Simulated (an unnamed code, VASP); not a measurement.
# In in VASP and in the unnamed code

```
In
1.0
     3.33548    0.00000    0.00000
    -1.66774    2.88861    0.00000
     0.00000    0.00000    5.50914
In
2
Cartesian
  1.6677 0.9629 4.1319
  0.0000 1.9257 1.3773
```

Alike in both runs: task relaxation of cell and atoms; functional RPBE; dispersion D3(BJ); k mesh 9 × 9 × 5; occupations fermi-dirac, width 0.05 eV; no spin polarisation.

|  | VASP | unnamed code |
| --- | --- | --- |
| version | VASP 6.6.1 | unnamed code |
| potentials or method | VASP PAW PBE potentials, release 64 (In_d) | unnamed-code PAW |
| plane-wave cutoff (eV) | 600 | 420 |
| valence electrons in the cell | 26 | 26 |

The unnamed code gave:

```
gap on the k mesh at the Fermi level, each at its own relaxed structure (eV) : none
relaxed volume (Å³/atom)                                                     : 20.20
relaxed cell length with the largest relative difference (Å)                 : 3.061
```

Question: Which values does VASP return?

Answer: gap on the k mesh at the Fermi level, each at its own relaxed structure (eV): none; relaxed volume (Å³/atom): 20.21; relaxed cell length with the largest relative difference (Å): 3.061.

VASP's potentials were made for PBE, not for RPBE. A gap of «none» marks a metal or a gap that the smearing closes.

Noted on VASP's run: the volume moved by over 15 %. Noted on the unnamed code's run: the volume moved by over 15 %; the plane-wave basis is chosen anew once the cell has moved, so the energies of steps on either side of that aren't comparable.

Time and hardware:

- unnamed code: 19 s of wall time on 2 threads of an Intel Xeon at 2.5 GHz (Skylake/Cascade Lake), started by `dft run input.yaml --threads 2 --pin off --max-ram 5632MiB --backend cpu --events-out ev --progress --plain --runs-dir out`.

Each time is that of a single run on a host shared with other jobs, which can slow it. The unnamed code's time covers its whole relaxation, of 8 steps. The unnamed code was a development build. These times show the scale of the cost.
